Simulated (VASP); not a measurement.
# Na4AgS3 (P-43m) in VASP: single point with PBE

Aim: the single point of Na4AgS3 with PBE.

All numbers are computed with VASP 6.6.1; they aren't measurements. Logs are shortened: lines on timing, memory, paths and dates and some standing lists are left out, and cuts for length are marked.

## (1) The cell of the first run

The structure is cubic, space group P-43m (No. 215). The conventional cell has a = 5.925 Å, b = 5.925 Å, c = 5.925 Å, α = 90.00°, β = 90.00°, γ = 90.00°. Na (site symmetry 3m) has 3 S at 2.68 Å and 1 Ag at 2.87 Å within 3.5 Å. Ag (site symmetry -43m) has 4 Na at 2.87 Å and 6 S at 2.96 Å within 3.8 Å. S (site symmetry -42m) has 4 Na at 2.68 Å and 2 Ag at 2.96 Å within 3.5 Å.

The cell was generated, and may not be a known phase.

## (2) Single point, PBE

The input, INCAR:

```
PREC     = Accurate       # precision mode
ENCUT    = 500            # plane-wave cutoff, eV
EDIFF    = 1E-6           # SCF threshold, eV
ISMEAR   = 0              # smearing method
SIGMA    = 0.15           # smearing width, eV
LREAL    = F              # projectors in reciprocal space
LASPH    = T              # aspherical terms in the spheres
NELM     = 120            # most SCF steps
ALGO     = Normal         # electronic algorithm
ISIF     = 2              # what is computed and relaxed
LWAVE    = F              # write WAVECAR
LCHARG   = F              # write CHGCAR
GGA      = PE             # functional
NBANDS   = 38             # bands
GGA_COMPAT= F
```

The input, KPOINTS:

```
Automatic mesh
0
Gamma
  2 2 2
```

The input, POSCAR:

```
Na4AgS3
1.0
    5.9253966512      0.0000000000      0.0000000000
    0.0000000000      5.9253966512      0.0000000000
    0.0000000000      0.0000000000      5.9253966512
Na Ag S
4 1 3
Direct
    0.2797222694      0.2797222694      0.2797222694
    0.2797222694      0.7202777306      0.7202777306
    0.7202777306      0.7202777306      0.2797222694
    0.7202777306      0.2797222694      0.7202777306
    0.0000000000      0.0000000000      0.0000000000
    0.5000000000      0.0000000000      0.0000000000
    0.0000000000      0.5000000000      0.0000000000
    0.0000000000      0.0000000000      0.5000000000
```

Potentials or basis: VASP PAW PBE potentials, release 64 (Na_pv, Ag, S).

Run with:

```sh
$ cat potpaw_PBE.64/Na_pv/POTCAR potpaw_PBE.64/Ag/POTCAR potpaw_PBE.64/S/POTCAR > POTCAR
$ mpirun -np 1 vasp_std > vasp.out
```

OUTCAR:

```text
PREC = Accurate
   ENCUT = 500
   EDIFF = 1E-6
   ISMEAR = 0
   LREAL = F
   LASPH = T
   NELM = 120
   ISIF = 2
   GGA = PE

 ion  position               nearest neighbor table
   1  0.280  0.280  0.280-   6 2.68   7 2.68   8 2.68   5 2.87
   2  0.280  0.720  0.720-   6 2.68   7 2.68   8 2.68   5 2.87
   3  0.720  0.720  0.280-   6 2.68   7 2.68   8 2.68   5 2.87
   4  0.720  0.280  0.720-   6 2.68   7 2.68   8 2.68   5 2.87
   5  0.000  0.000  0.000-   1 2.87   2 2.87   3 2.87   4 2.87   6 2.96   7 2.96   8 2.96   8 2.96
                             7 2.96   6 2.96
   6  0.500  0.000  0.000-   1 2.68   2 2.68   3 2.68   4 2.68   5 2.96   5 2.96
   7  0.000  0.500  0.000-   1 2.68   2 2.68   3 2.68   4 2.68   5 2.96   5 2.96
   8  0.000  0.000  0.500-   1 2.68   2 2.68   3 2.68   4 2.68   5 2.96   5 2.96

  LATTYP: Found a simple cubic cell.
 ALAT       =     5.9253966512

  Lattice vectors:

 A1 = (   5.9253966512,   0.0000000000,   0.0000000000)
 A2 = (   0.0000000000,   5.9253966512,   0.0000000000)
 A3 = (   0.0000000000,   0.0000000000,   5.9253966512)

Analysis of symmetry for initial positions (statically):
=====================================================================
 Subroutine PRICEL returns:
 Original cell was already a primitive cell.

 Routine SETGRP: Setting up the symmetry group for a
 simple cubic supercell.

 Subroutine GETGRP returns: Found 24 space group operations
 (whereof 24 operations were pure point group operations)
 out of a pool of 48 trial point group operations.

The static configuration has the point symmetry T_d .

Analysis of symmetry for dynamics (positions and initial velocities):
=====================================================================
 Subroutine PRICEL returns:
 Original cell was already a primitive cell.

 Routine SETGRP: Setting up the symmetry group for a
 simple cubic supercell.

 Subroutine GETGRP returns: Found 24 space group operations
 (whereof 24 operations were pure point group operations)
 out of a pool of 48 trial point group operations.

The dynamic configuration has the point symmetry T_d .

 Subroutine INISYM returns: Found 24 space group operations
 (whereof 24 operations are pure point group operations),
 and found     1 'primitive' translations

----------------------------------------------------------------------------------------

                                     Primitive cell

  volume of cell :     208.0426

  direct lattice vectors                    reciprocal lattice vectors
     5.925396651  0.000000000  0.000000000     0.168765073  0.000000000  0.000000000
     0.000000000  5.925396651  0.000000000     0.000000000  0.168765073  0.000000000
     0.000000000  0.000000000  5.925396651     0.000000000  0.000000000  0.168765073

  length of vectors
     5.925396651  5.925396651  5.925396651     0.168765073  0.168765073  0.168765073

  position of ions in fractional coordinates (direct lattice)
     0.279722269  0.279722269  0.279722269
     0.279722269  0.720277731  0.720277731
     0.720277731  0.720277731  0.279722269
     0.720277731  0.279722269  0.720277731
     0.000000000  0.000000000  0.000000000
     0.500000000  0.000000000  0.000000000
     0.000000000  0.500000000  0.000000000
     0.000000000  0.000000000  0.500000000

  ion indices of the primitive-cell ions
   primitive index   ion index
                 1           1
                 2           2
                 3           3
                 4           4
                 5           5
                 6           6
                 7           7
                 8           8

----------------------------------------------------------------------------------------

 KPOINTS: Automatic mesh

Automatic generation of k-mesh.
 Grid dimensions read from file:
 generate k-points for:    2    2    2

 Generating k-lattice:

  Cartesian coordinates                     Fractional coordinates (reciprocal lattice)
     0.084382537  0.000000000  0.000000000     0.500000000  0.000000000  0.000000000
     0.000000000  0.084382537  0.000000000     0.000000000  0.500000000  0.000000000
     0.000000000  0.000000000  0.084382537     0.000000000  0.000000000  0.500000000

  Length of vectors
     0.084382537  0.084382537  0.084382537

  Shift w.r.t. Gamma in fractional coordinates (k-lattice)
     0.000000000  0.000000000  0.000000000

 Subroutine IBZKPT returns following result:
 ===========================================

 Found      4 irreducible k-points:

 Following reciprocal coordinates:
            Coordinates               Weight
  0.000000  0.000000  0.000000      1.000000
  0.500000  0.000000  0.000000      3.000000
  0.500000  0.500000  0.000000      3.000000
  0.500000  0.500000  0.500000      1.000000
   k-points           NKPTS =      4   k-points in BZ     NKDIM =      4   number of bands    NBANDS=     38
   number of dos      NEDOS =    301   number of ions     NIONS =      8
   total plane-waves  NPLWV = 110592
   dimension x,y,z NGX =    48 NGY =   48 NGZ =   48
   dimension x,y,z NGXF=    96 NGYF=   96 NGZF=   96
   ions per type =               4   1   3
   NGX,Y,Z   is equivalent  to a cutoff of  13.47, 13.47, 13.47 a.u.
   NGXF,Y,Z  is equivalent  to a cutoff of  26.93, 26.93, 26.93 a.u.
 SYSTEM =  unknown system
   PREC   = accura    normal or accurate (medium, high low for compatibility)
   ISTART =      0    job   : 0-new  1-cont  2-samecut
   ICHARG =      2    charge: 1-file 2-atom 10-const
   ISPIN  =      1    spin polarized calculation?
   LNONCOLLINEAR =      F non collinear calculations
   LSORBIT =      F    spin-orbit coupling
   LASPH  =      T    aspherical Exc in radial PAW
   ENCUT  =  500.0 eV  36.75 Ry    6.06 a.u.  10.80 10.80 10.80*2*pi/ulx,y,z
   NELM   =    120;   NELMIN=  2; NELMDL= -5     # of ELM steps
   EDIFF  = 0.1E-05   stopping-criterion for ELM
   LREAL  =      F    real-space projection
   EDIFFG = 0.1E-04   stopping-criterion for IOM
   NSW    =      0    number of steps for IOM
   IBRION =     -1    ionic relax: 0-MD 1-quasi-New 2-CG
   NFREE  =      0    steps in history (QN), initial steepest desc. (CG)
   ISIF   =      2    stress and relaxation
   ISYM   =      2    0-nonsym 1-usesym 2-fastsym
   POTIM  = 0.5000    time-step for ionic-motion
   TEBEG  =    0.0;   TEEND  =   0.0 temperature during run
   PSTRESS=    0.0 pullay stress
   NELECT =      57.0000    total number of electrons
   NUPDOWN=      -1.0000    fix difference up-down
   EMIN   =  10.00;   EMAX   =-10.00  energy-range for DOS
   EFERMI =   0.00;   METHOD = LEGACY
   ISMEAR =     0;   SIGMA  =   0.15  broadening in eV -4-tet -1-fermi 0-gaus
   EFERMI_NEDOS =   21; number of points for ismear=-14 and -15
   IALGO  =     38    algorithm
   IMIX   =      4    mixing-type and parameters
     AMIX     =   0.40;   BMIX     =  1.00
     AMIX_MAG =   1.60;   BMIX_MAG =  1.00
  volume/ion in A,a.u.               =      26.01       175.49
  Fermi-wavevector in a.u.,A,eV,Ry     =   1.063283  2.009314 15.382359  1.130572
  Thomas-Fermi vector in A             =   2.198763
   LORBIT       =      0    0 simple, 1 ext, 2 COOP (PROOUT), +10 PAW based schemes
   GGA     = PE    functional components
   LHFCALC =     F    Hartree Fock is set to
   AEXX    =    0.0000 exact exchange contribution
   IVDW    =     0    specifies the selected vdW correction
   LEPSILON=     F    determine dielectric tensor
   LRPA    =     F    only Hartree local field effects (RPA)
 non-spin polarized calculation
 Gauss-broadening in eV      SIGMA  =   0.15
  energy-cutoff  :      500.00
  volume of cell :      208.04
 maximum number of plane-waves:      5294
 NGX is ok and might be reduce to    48

 number of electron      57.0000013 magnetization

 Free energy of the ion-electron system (eV)
  ---------------------------------------------------
  ext. energy  EPLUGINS =         0.00000000
  ---------------------------------------------------
  free energy    TOTEN  =       -24.17849003 eV

  energy without entropy =      -24.14139068  energy(sigma->0) =      -24.15994036

 E-fermi :   1.3329     XC(G=0):  -7.7483

 val. band max:        0.7768871246   @ k =   0.5000   0.5000   0.5000
 cond. band min:       1.4191971048   @ k =   0.5000   0.5000   0.0000
 fundamental gap:      0.6423099803
 Fermi energy:         1.3328799322

 k-point     1 :       0.0000    0.0000    0.0000
  band No.  band energies     occupation
      1     -22.2501      2.00000
      2     -22.2310      2.00000
      3     -22.2310      2.00000
      4     -22.2310      2.00000
      5     -22.1200      2.00000
      6     -22.1200      2.00000
[... 30 lines left out ...]
     37       7.9726      0.00000
     38       8.1953      0.00000

 k-point     2 :       0.5000    0.0000    0.0000
  band No.  band energies     occupation
      1     -22.2474      2.00000
      2     -22.2337      2.00000
      3     -22.2311      2.00000
      4     -22.2311      2.00000
      5     -22.1145      2.00000
      6     -22.1141      2.00000
[... 30 lines left out ...]
     37       7.7531      0.00000
     38       8.4829      0.00000

 k-point     3 :       0.5000    0.5000    0.0000
  band No.  band energies     occupation
      1     -22.2469      2.00000
      2     -22.2336      2.00000
      3     -22.2315      2.00000
      4     -22.2315      2.00000
      5     -22.1149      2.00000
      6     -22.1149      2.00000
[... 30 lines left out ...]
     37       8.1038      0.00000
     38       8.2500      0.00000

 k-point     4 :       0.5000    0.5000    0.5000
  band No.  band energies     occupation
      1     -22.2488      2.00000
      2     -22.2317      2.00000
      3     -22.2317      2.00000
      4     -22.2317      2.00000
      5     -22.1179      2.00000
      6     -22.1179      2.00000
[... 30 lines left out ...]
     37       6.8527      0.00000
     38       8.6646      0.00000

------------------------ aborting loop because EDIFF is reached ----------------------------------------

  FORCE on cell =-STRESS in cart. coord.  units (eV):
  Direction    XX          YY          ZZ          XY          YZ          ZX
  --------------------------------------------------------------------------------------
  -------------------------------------------------------------------------------------
  Total       -0.7632714     -0.7632714     -0.7632714      0.0000000     -0.0000000      0.0000000
  in kB       -5.8781040     -5.8781040     -5.8781040      0.0000000     -0.0000000      0.0000000
  external PRESSURE =      -5.8781040 kB  Pullay stress =       0.0000000 kB

 VOLUME and BASIS-vectors are now :
 -----------------------------------------------------------------------------
  energy-cutoff  :      500.00
  volume of cell :      208.04
      direct lattice vectors                 reciprocal lattice vectors
     5.925396651  0.000000000  0.000000000     0.168765073  0.000000000  0.000000000
     0.000000000  5.925396651  0.000000000     0.000000000  0.168765073  0.000000000
     0.000000000  0.000000000  5.925396651     0.000000000  0.000000000  0.168765073

 POSITION                                       TOTAL-FORCE (eV/Angst)
 -----------------------------------------------------------------------------------
      1.65747      1.65747      1.65747        -0.012834     -0.012834     -0.012834
      1.65747      4.26793      4.26793        -0.012834      0.012834      0.012834
      4.26793      4.26793      1.65747         0.012834      0.012834     -0.012834
      4.26793      1.65747      4.26793         0.012834     -0.012834      0.012834
      0.00000      0.00000      0.00000        -0.000000     -0.000000     -0.000000
      2.96270      0.00000      0.00000        -0.000000     -0.000000      0.000000
      0.00000      2.96270      0.00000        -0.000000     -0.000000      0.000000
      0.00000      0.00000      2.96270        -0.000000     -0.000000      0.000000
 -----------------------------------------------------------------------------------
    total drift:                                0.000000      0.000000     -0.000000

  FREE ENERGIE OF THE ION-ELECTRON SYSTEM (eV)
  ---------------------------------------------------
  free  energy   TOTEN  =       -24.1784900293 eV

  energy  without entropy=      -24.1413906818  energy(sigma->0) =      -24.15994036
```

Run time: 40 s. Hardware: 1 thread of Intel Xeon 8481C, shared host; peak memory 0.32 GiB.

Results:

| Quantity | Value |
| --- | --- |
| Free energy | -24.1785 eV |
| Pressure | -0.6 GPa |
| Largest force | 0.022 eV/Å |
| Band gap on the k mesh | zero (an odd number of electrons rules out a gap without spin polarisation) |

Forces in eV/Å, atoms in the order of the input:
```
Na  -0.013 -0.013 -0.013
Na  -0.013  0.013  0.013
Na   0.013  0.013 -0.013
Na   0.013 -0.013  0.013
Ag   0.000  0.000  0.000
S    0.000  0.000  0.000
S    0.000  0.000  0.000
S    0.000  0.000  0.000
```

Caveat: the k points lie up to 0.53 Å⁻¹ apart, too coarse for converged energies and pressures of a metal.

The gap in the log of VASP goes by the Fermi energy; the results here count the filled bands.